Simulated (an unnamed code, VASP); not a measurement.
## Two plane-wave programs on Na3YbGeSe

```
Na Yb Ge Se
1.0
     2.93529   -2.94613    0.00000
     2.93529    2.94613    0.00000
     0.00000    0.00000   12.44284
Na Yb Ge Se
3 1 1 1
Direct
  0.50000 0.50000 0.26346
  0.50000 0.50000 0.73654
  0.50000 0.50000 0.00000
  0.00000 0.00000 0.00000
  0.50000 0.50000 0.50000
  0.00000 0.00000 0.50000
```

Alike in both runs: functional PBE; k mesh 3 × 3 × 1; occupations gaussian, width 0.15 eV; collinear spin.

The unnamed code relaxed the structure, and its values are those at the end. VASP's run is a single point on that final structure, the one shown.

|  | VASP | unnamed code |
| --- | --- | --- |
| version | VASP 6.6.1 | unnamed code |
| potentials or method | VASP PAW PBE potentials, release 64 (Na_pv, Yb, Ge_d, Se) | scalar-relativistic, plane waves, PAW |
| plane-wave cutoff (eV) | 690 | 420 |
| valence electrons in the cell | 65 | 81 |

|  | VASP | unnamed code | unnamed code less VASP |
| --- | --- | --- | --- |
| gap on the k mesh at the Fermi level (eV) | none | none | - |
| pressure (GPa) | 0.1 | 0.2 | +0.03 |
| rms of the force components (eV/Å) | 0.011 | 0.012 | +0.0010 |
| net moment per atom (μB) | 0.01 | 0.01 | -0.003 |
| size of the moment on the site where the two differ most (μB) | 0.17 | 0.20 | +0.034 |

Site moments also hang on the region over which each program counts them. A gap of «none» marks a metal or a gap that the smearing closes. VASP's potentials hold 65 valence electrons a cell and the unnamed code's 81, so a difference there can come from the potentials and not from the codes. The unnamed code's warnings: seeded moment not kept.

The k mesh is coarse, so the values compare programs but aren't converged. Neither program's run includes spin-orbit coupling.

Cost of the runs:

- unnamed code: 124 s of wall time on 1 thread of an Arm Neoverse V1, started by `dft run input.yaml --threads 1 --pin off --max-ram 2560MiB --backend cpu --events-out ev --progress --plain --runs-dir out`.

Each run was timed once on a shared host, so it is rough. The unnamed code's time covers its whole relaxation, of 9 steps. The unnamed code was a development build.
